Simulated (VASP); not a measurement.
# Te2MoAs2 (an interface model) in VASP: single point with LDA

Aim: the single point of Te2MoAs2 (an interface model) with LDA.

Everything below comes from runs of VASP 6.6.1. Logs are shortened: lines on timing, memory, paths and dates and some standing lists are left out, and cuts for length are marked.

## Step 1: The cell of the first run

The cell holds layers of an interface, 5 atoms: a = 3.490 Å, b = 3.490 Å, c = 23.020 Å, α = 90.00°, β = 90.00°, γ = 120.00°.

## Step 2: Single point, LDA

Input file INCAR:

```
PREC     = Accurate       # precision mode
ENCUT    = 400            # plane-wave cutoff, eV
EDIFF    = 1E-6           # SCF threshold, eV
ISMEAR   = 0              # smearing method
SIGMA    = 0.04           # smearing width, eV
LREAL    = F              # projectors in reciprocal space
LASPH    = T              # aspherical terms in the spheres
NELM     = 120            # most SCF steps
ALGO     = Normal         # electronic algorithm
ISIF     = 2              # what is computed and relaxed
LWAVE    = F              # write WAVECAR
LCHARG   = F              # write CHGCAR
LDIPOL   = T            
IDIPOL   = 3            
DIPOL    = 0.5 0.5 0.500
GGA      = CA             # functional
NBANDS   = 26             # bands
GGA_COMPAT= F            
NELMDL   = -8
```

Input file KPOINTS:

```
Automatic mesh
0
Gamma
  12 12 1
```

Input file POSCAR:

```
Te2MoAs2
1.0
    3.4899109100      0.0000000000      0.0000000000
   -1.7449554550      3.0223515050      0.0000000000
    0.0000000000      0.0000000000     23.0200000000
Te Mo As
2 1 2
Direct
    0.6666666667      0.3333333333      0.3258661437
    0.6666666667      0.3333333333      0.4812749397
    0.3333333333      0.6666666667      0.4033701658
    0.3333333333      0.6666666667      0.6149206506
    0.6666666667      0.3333333333      0.6754369100
```

Potentials or basis: VASP PAW LDA potentials, release 64 (Te, Mo_sv, As).

Started as:

```sh
$ cat potpaw_LDA.64/Te/POTCAR potpaw_LDA.64/Mo_sv/POTCAR potpaw_LDA.64/As/POTCAR > POTCAR
$ mpirun -np 1 vasp_std > vasp.out
```

OUTCAR:

```text
PREC = Accurate
   ENCUT = 400
   EDIFF = 1E-6
   ISMEAR = 0
   LREAL = F
   LASPH = T
   NELM = 120
   ISIF = 2
   GGA = CA
   NELMDL = -8

 ion  position               nearest neighbor table
   1  0.667  0.333  0.326-   3 2.69   3 2.69   3 2.69   2 3.58
   2  0.667  0.333  0.481-   3 2.70   3 2.70   3 2.70   1 3.58
   3  0.333  0.667  0.403-   1 2.69   1 2.69   1 2.69   2 2.70   2 2.70   2 2.70
   4  0.333  0.667  0.615-   5 2.45   5 2.45   5 2.45
   5  0.667  0.333  0.675-   4 2.45   4 2.45   4 2.45

  LATTYP: Found a hexagonal cell.
 ALAT       =     3.4899109100
 C/A-ratio  =     6.5961569202

  Lattice vectors:

 A1 = (   3.4899109100,   0.0000000000,   0.0000000000)
 A2 = (  -1.7449554550,   3.0223515050,   0.0000000000)
 A3 = (   0.0000000000,   0.0000000000,  23.0200000000)

Analysis of symmetry for initial positions (statically):
=====================================================================
 Subroutine PRICEL returns:
 Original cell was already a primitive cell.

 Routine SETGRP: Setting up the symmetry group for a
 hexagonal supercell.

 Subroutine GETGRP returns: Found  6 space group operations
 (whereof  6 operations were pure point group operations)
 out of a pool of 24 trial point group operations.

The static configuration has the point symmetry C_3v.

Analysis of symmetry for dynamics (positions and initial velocities):
=====================================================================
 Subroutine PRICEL returns:
 Original cell was already a primitive cell.

 Routine SETGRP: Setting up the symmetry group for a
 hexagonal supercell.

 Subroutine GETGRP returns: Found  6 space group operations
 (whereof  6 operations were pure point group operations)
 out of a pool of 24 trial point group operations.

The dynamic configuration has the point symmetry C_3v.

 Subroutine INISYM returns: Found  6 space group operations
 (whereof  6 operations are pure point group operations),
 and found     1 'primitive' translations

----------------------------------------------------------------------------------------

                                     Primitive cell

  volume of cell :     242.8089

  direct lattice vectors                    reciprocal lattice vectors
     3.489910910  0.000000000  0.000000000     0.286540266  0.165434100  0.000000000
    -1.744955455  3.022351505  0.000000000     0.000000000  0.330868199  0.000000000
     0.000000000  0.000000000 23.020000000     0.000000000  0.000000000  0.043440487

  length of vectors
     3.489910910  3.489910910 23.020000000     0.330868199  0.330868199  0.043440487

  position of ions in fractional coordinates (direct lattice)
     0.666666667  0.333333333  0.325866144
     0.666666667  0.333333333  0.481274940
     0.333333333  0.666666667  0.403370166
     0.333333333  0.666666667  0.614920651
     0.666666667  0.333333333  0.675436910

  ion indices of the primitive-cell ions
   primitive index   ion index
                 1           1
                 2           2
                 3           3
                 4           4
                 5           5

----------------------------------------------------------------------------------------

 KPOINTS: Automatic mesh

Automatic generation of k-mesh.
 Grid dimensions read from file:
 generate k-points for:   12   12    1

 Generating k-lattice:

  Cartesian coordinates                     Fractional coordinates (reciprocal lattice)
     0.023878355  0.013786175  0.000000000     0.083333333  0.000000000  0.000000000
     0.000000000  0.027572350  0.000000000     0.000000000  0.083333333  0.000000000
     0.000000000  0.000000000  0.043440487     0.000000000  0.000000000  1.000000000

  Length of vectors
     0.027572350  0.027572350  0.043440487

  Shift w.r.t. Gamma in fractional coordinates (k-lattice)
     0.000000000  0.000000000  0.000000000

 Subroutine IBZKPT returns following result:
 ===========================================

 Found     19 irreducible k-points:

 Following reciprocal coordinates:
            Coordinates               Weight
  0.000000  0.000000  0.000000      1.000000
  0.083333  0.000000  0.000000      6.000000
  0.166667  0.000000  0.000000      6.000000
  0.250000  0.000000  0.000000      6.000000
  0.333333  0.000000  0.000000      6.000000
  0.416667  0.000000  0.000000      6.000000
[... 11 lines left out ...]
  0.333333  0.250000  0.000000     12.000000
  0.333333  0.333333  0.000000      2.000000
   k-points           NKPTS =     19   k-points in BZ     NKDIM =     19   number of bands    NBANDS=     26
   number of dos      NEDOS =    301   number of ions     NIONS =      5
   total plane-waves  NPLWV =  86400
   dimension x,y,z NGX =    24 NGY =   24 NGZ =  150
   dimension x,y,z NGXF=    48 NGYF=   48 NGZF=  300
   ions per type =               2   1   2
   NGX,Y,Z   is equivalent  to a cutoff of  11.43, 11.43, 10.83 a.u.
   NGXF,Y,Z  is equivalent  to a cutoff of  22.87, 22.87, 21.67 a.u.
 SYSTEM =  unknown system
   PREC   = accura    normal or accurate (medium, high low for compatibility)
   ISTART =      0    job   : 0-new  1-cont  2-samecut
   ICHARG =      2    charge: 1-file 2-atom 10-const
   ISPIN  =      1    spin polarized calculation?
   LNONCOLLINEAR =      F non collinear calculations
   LSORBIT =      F    spin-orbit coupling
   LASPH  =      T    aspherical Exc in radial PAW
   ENCUT  =  400.0 eV  29.40 Ry    5.42 a.u.   5.69  5.69 37.54*2*pi/ulx,y,z
   NELM   =    120;   NELMIN=  2; NELMDL= -8     # of ELM steps
   EDIFF  = 0.1E-05   stopping-criterion for ELM
   LREAL  =      F    real-space projection
   EDIFFG = 0.1E-04   stopping-criterion for IOM
   NSW    =      0    number of steps for IOM
   IBRION =     -1    ionic relax: 0-MD 1-quasi-New 2-CG
   NFREE  =      0    steps in history (QN), initial steepest desc. (CG)
   ISIF   =      2    stress and relaxation
   ISYM   =      2    0-nonsym 1-usesym 2-fastsym
   POTIM  = 0.5000    time-step for ionic-motion
   TEBEG  =    0.0;   TEEND  =   0.0 temperature during run
   PSTRESS=    0.0 pullay stress
   NELECT =      36.0000    total number of electrons
   NUPDOWN=      -1.0000    fix difference up-down
   EMIN   =  10.00;   EMAX   =-10.00  energy-range for DOS
   EFERMI =   0.00;   METHOD = LEGACY
   ISMEAR =     0;   SIGMA  =   0.04  broadening in eV -4-tet -1-fermi 0-gaus
   EFERMI_NEDOS =   21; number of points for ismear=-14 and -15
   IALGO  =     38    algorithm
   IMIX   =      4    mixing-type and parameters
     AMIX     =   0.40;   BMIX     =  1.00
     AMIX_MAG =   1.60;   BMIX_MAG =  1.00
  volume/ion in A,a.u.               =      48.56       327.71
  Fermi-wavevector in a.u.,A,eV,Ry     =   0.866471  1.637393 10.214877  0.750772
  Thomas-Fermi vector in A             =   1.984865
   LORBIT       =      0    0 simple, 1 ext, 2 COOP (PROOUT), +10 PAW based schemes
   GGA     = CA    functional components
   LHFCALC =     F    Hartree Fock is set to
   AEXX    =    0.0000 exact exchange contribution
   IVDW    =     0    specifies the selected vdW correction
   LEPSILON=     F    determine dielectric tensor
   LRPA    =     F    only Hartree local field effects (RPA)
 non-spin polarized calculation
 Gauss-broadening in eV      SIGMA  =   0.04
  energy-cutoff  :      400.00
  volume of cell :      242.81
 maximum number of plane-waves:      4428
 NGX is ok and might be reduce to    24
   NGX = 11   NGY = 11   NGZ = 75

 dipolmoment           0.000000      0.000000     -0.000085 electrons x Angstroem

 number of electron      36.0000010 magnetization

 dipolmoment           0.000000      0.000000      0.008211 electrons x Angstroem

 Free energy of the ion-electron system (eV)
  ---------------------------------------------------
  ext. energy  EPLUGINS =         0.00000000
  ---------------------------------------------------
  free energy    TOTEN  =       -31.08594456 eV

  energy without entropy =      -31.08594456  energy(sigma->0) =      -31.08594456

 E-fermi :   1.0800     XC(G=0):  -5.5939

 val. band max:        0.7744488173   @ k =   0.0833   0.0000   0.0000
 cond. band min:       1.6907424459   @ k =   0.3333   0.0000   0.0000
 fundamental gap:      0.9162936286
 Fermi energy:         1.0800336169

 k-point     1 :       0.0000    0.0000    0.0000
  band No.  band energies     occupation
      1     -59.6952      2.00000
      2     -34.0773      2.00000
      3     -33.9226      2.00000
      4     -33.9226      2.00000
      5     -13.8232      2.00000
      6     -12.2786      2.00000
[... 18 lines left out ...]
     25       4.1504      0.00000
     26       5.1238      0.00000

 k-point     2 :       0.0833    0.0000    0.0000
  band No.  band energies     occupation
      1     -59.6945      2.00000
      2     -34.0751      2.00000
      3     -33.9327      2.00000
      4     -33.9249      2.00000
      5     -13.7221      2.00000
      6     -12.1775      2.00000
[... 18 lines left out ...]
     25       4.2592      0.00000
     26       5.2687      0.00000

 k-point     3 :       0.1667    0.0000    0.0000
  band No.  band energies     occupation
      1     -59.6924      2.00000
      2     -34.0689      2.00000
      3     -33.9599      2.00000
      4     -33.9312      2.00000
      5     -13.4213      2.00000
      6     -11.8835      2.00000
[... 427 lines left out ...]
 k-point    18 :       0.3333    0.2500    0.0000
  band No.  band energies     occupation
      1     -59.6826      2.00000
      2     -34.0448      2.00000
      3     -34.0404      2.00000
      4     -33.9985      2.00000
      5     -10.5850      2.00000
      6      -9.9296      2.00000
[... 18 lines left out ...]
     25       5.3015      0.00000
     26       5.8769      0.00000

 k-point    19 :       0.3333    0.3333    0.0000
  band No.  band energies     occupation
      1     -59.6822      2.00000
      2     -34.0394      2.00000
      3     -34.0346      2.00000
      4     -34.0147      2.00000
      5      -9.9066      2.00000
      6      -9.9033      2.00000
[... 18 lines left out ...]
     25       5.6230      0.00000
     26       5.7536      0.00000

------------------------ aborting loop because EDIFF is reached ----------------------------------------

 vacuum level on the upper side and lower side of the slab       (xc-potential included)        -0.070        -0.150

  FORCE on cell =-STRESS in cart. coord.  units (eV):
  Direction    XX          YY          ZZ          XY          YZ          ZX
  --------------------------------------------------------------------------------------
  -------------------------------------------------------------------------------------
  Total        0.2292133      0.2292133      0.3068895      0.0000000      0.0000000      0.0000000
  in kB        1.5124662      1.5124662      2.0250138      0.0000000      0.0000000      0.0000000
  external PRESSURE =       1.6833154 kB  Pullay stress =       0.0000000 kB

 VOLUME and BASIS-vectors are now :
 -----------------------------------------------------------------------------
  energy-cutoff  :      400.00
  volume of cell :      242.81
      direct lattice vectors                 reciprocal lattice vectors
     3.489910910  0.000000000  0.000000000     0.286540266  0.165434100  0.000000000
    -1.744955455  3.022351505  0.000000000     0.000000000  0.330868199  0.000000000
     0.000000000  0.000000000 23.020000000     0.000000000  0.000000000  0.043440487

 POSITION                                       TOTAL-FORCE (eV/Angst)
 -----------------------------------------------------------------------------------
      1.74496      1.00745      7.50144        -0.000000      0.000000     -0.060433
      1.74496      1.00745     11.07895        -0.000000      0.000000      0.057858
     -0.00000      2.01490      9.28558         0.000000      0.000000      0.000852
     -0.00000      2.01490     14.15547        -0.000000     -0.000000     -0.130434
      1.74496      1.00745     15.54856        -0.000000      0.000000      0.132157
 -----------------------------------------------------------------------------------
    total drift:                                0.000000     -0.000000     -0.000031

  FREE ENERGIE OF THE ION-ELECTRON SYSTEM (eV)
  ---------------------------------------------------
  free  energy   TOTEN  =       -31.0859445556 eV

  energy  without entropy=      -31.0859445556  energy(sigma->0) =      -31.08594456

 vacuum level on the upper side and lower side of the slab         5.819         5.721
```

It took 3.8 min on 1 thread of Intel Xeon 8481C, shared host; peak memory 0.28 GiB.

Results:

- Free energy: -31.0859 eV
- Largest force: 0.132 eV/Å
- Band gap on the k mesh: 0.92 eV (least direct gap 1.21 eV)

Forces on the atoms (eV/Å):
```
Te   0.000  0.000 -0.060
Te   0.000  0.000  0.058
Mo   0.000  0.000  0.001
As   0.000  0.000 -0.130
As   0.000  0.000  0.132
```

Caveat: spin-orbit coupling is left out, which moves the levels of the heavy elements.
